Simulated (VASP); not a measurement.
A run of VASP 6.6.1 is set up as follows.

Contents of INCAR:

```
  ALGO = Normal
  EDIFF = 1E-6
  ENCUT = 520
  GGA = PE
  ISIF = 2
  ISMEAR = -1
  LASPH = True
  LCHARG = True
  LELF = True
  LREAL = False
  LVHAR = True
  LWAVE = False
  NBANDS = 25
  NELM = 100
  PREC = Accurate
  SIGMA = 0.1
```

Contents of KPOINTS:

```
k-points
0
Gamma
  8 8 11
```

POSCAR

```
Zr
1.0
    5.1134265121      0.0000000000      0.0000000000
   -2.5567132560      4.4283572598      0.0000000000
    0.0000000000      0.0000000000      3.1859974583
Zr
3
Direct
    0.0000000000      1.0000000000      1.0000000000
    0.3333333333      0.6666666667      0.5000000000
    0.6666666667      0.3333333333      0.5000000000
```

Potentials or basis: VASP PAW PBE potentials, release 64 (Zr_sv).

The run is started by

```console
$ cat potpaw_PBE.64/Zr_sv/POTCAR > POTCAR
$ mpirun -np 1 vasp_std > vasp.out
```

What does it give for the band gap on the k mesh?

Zero (bands 18 and 19 overlap by 0.49 eV).

Predict the pressure.

-3.4 GPa.

Stress tensor (GPa, compression positive):
```
-3.41  0.00  0.00
 0.00 -3.41  0.00
 0.00  0.00 -3.50
```

Caveat: the cell stands under tension.

Time and hardware: the PBE single point behind this (3 atoms in its input) needed 77 s (wall time) on one MPI rank of Intel Xeon 8481C. The host was shared, so the time is rough.
